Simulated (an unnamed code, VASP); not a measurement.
# One calculation of Tl2I, two programs

```xyz
6
Lattice="8.8177 0.0000 0.0000 0.0000 8.8177 0.0000 0.0000 0.0000 3.8715" Properties=species:S:1:pos:R:3 pbc="T T T"
Tl    2.4088    2.4088    0.0000
Tl    2.0001    6.8176    1.9357
Tl    6.4089    6.4089    0.0000
Tl    6.8176    2.0001    1.9357
I     0.0000    0.0000    0.0000
I     4.4088    4.4088    1.9357
```

Alike in both runs: functional PBE; k mesh 4 × 4 × 4; occupations gaussian, width 0.1 eV; no spin polarisation.

The unnamed code relaxed the structure, and its values are those at the end. VASP's run is a single point on that final structure, the one shown.

|  | VASP | unnamed code |
| --- | --- | --- |
| version | VASP 6.6.1 | unnamed code |
| potentials or method | VASP PAW PBE potentials, release 64 (Tl_d, I) | scalar-relativistic, plane waves, PAW |
| plane-wave cutoff (eV) | 520 | 420 |
| valence electrons in the cell | 66 | 86 |

```csv
,VASP,unnamed code,unnamed code less VASP
gap on the k mesh at the Fermi level (eV),none,none,-
pressure (GPa),0.2,0.2,+0.03
rms of the force components (eV/Å),0.013,0.013,+0.0003
```

A gap of «none» marks a metal or a gap that the smearing closes. VASP's potentials hold 66 valence electrons a cell and the unnamed code's 86, so a difference there can come from the potentials and not from the codes.

The k mesh is coarse, so the values compare programs but aren't converged. Neither program's run includes spin-orbit coupling.

Cost of the runs:

- unnamed code: 105 s of wall time on 1 thread of an Intel Xeon 6975P-C (Granite Rapids), started by `dft run input.yaml --threads 1 --pin off --max-ram 2560MiB --backend cpu --events-out ev --progress --plain --runs-dir out`.

Each run was timed once on a shared host, so it is rough. The unnamed code's time covers its whole relaxation, of 13 steps. The unnamed code was a development build. These times show the scale of the cost.
